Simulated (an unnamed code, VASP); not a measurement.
LiHF2 in VASP and in the unnamed code

```
Li H F
1.0
     2.48604   -1.44285   -0.24107
     2.48604    1.44166   -0.23386
    -2.85763    0.01156    4.62221
Li H F
1 1 2
Direct
  0.00000 0.00000 0.00000
  0.00000 0.00000 0.50000
  0.17721 0.17721 0.76241
  0.82279 0.82279 0.23759
```

Change from the starting cell: strain +0.0050 x Voigt [0, 0, 0, 1, 0, 0], atoms carried along.

Alike in both runs: task single point; functional LDA; k mesh 10 × 10 × 6; occupations gaussian, width 0.05 eV; no spin polarisation.

```csv
,VASP,unnamed code
version,VASP 6.6.1,unnamed code
potentials or method,"VASP PAW LDA potentials, release 64 (Li_sv, H, F), cutoff 520 eV","scalar-relativistic, plane waves, PAW"
valence electrons in the cell,18,18
```

```csv
,VASP,unnamed code,unnamed code less VASP
gap on the k mesh at the Fermi level (eV),8.21,8.25,+0.038
least direct gap on the mesh (eV),8.44,8.48,+0.038
rms of the force components (eV/Å),0.039,0.004,-0.0350
```

LDA's correlation is that of Perdew and Zunger in VASP and of Perdew and Wang (1992) in the unnamed code. Atom by atom the forces differ by 0.039 eV/Å (rms over components).

Noted on VASP's run: the cutoff is short for stress, so the pressure is rough.
